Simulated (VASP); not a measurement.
# Fe: single point with PBE

Fe:

```
CELL_PARAMETERS angstrom
2.31186 0.00000 0.00000
0.00000 2.31186 0.00000
0.00000 0.00000 2.31186
ATOMIC_POSITIONS crystal
Fe 0.00000 0.00000 0.00000
```

This isn't the form of Fe at room conditions, which is bcc.

```yaml
Program: VASP 6.6.1
Task: single point
Functional: PBE
Potentials_or_basis: VASP PAW PBE potentials, release 64 (Fe)
Cutoff: 600 eV
k_mesh: 48 × 48 × 48
Occupations: fermi-dirac, width 0.0612256 eV
Spin: no spin polarisation
```

- Pressure: -11.3 GPa
- Band gap on the k mesh: zero (bands 4 and 5 overlap by 2.56 eV)

Levels at points of the mesh, in eV from the Fermi level:
```
           k point  band 2  band 3  band 4  band 5  band 6  band 7
(0.00, 0.00, 0.00)   -3.50   -3.50    0.88    0.88    0.88   19.97
(0.50, 0.00, 0.00)   -2.91   -1.09   -0.56   -0.56    1.01    5.34
(0.50, 0.50, 0.00)   -2.40   -0.26   -0.26    1.87    5.60    5.60
(0.50, 0.50, 0.50)   -3.18   -3.18    1.95    1.95   12.80   12.93
```

Run time: 5.1 min on 1 thread of Oxide Virtual Turin-like Processor, with other jobs on the host, peak memory 0.51 GiB.

Caveat: the cell stands under tension; the run has no spin polarisation. Spin polarisation is off, so any magnetic state and its effect on volume and gap are missing.
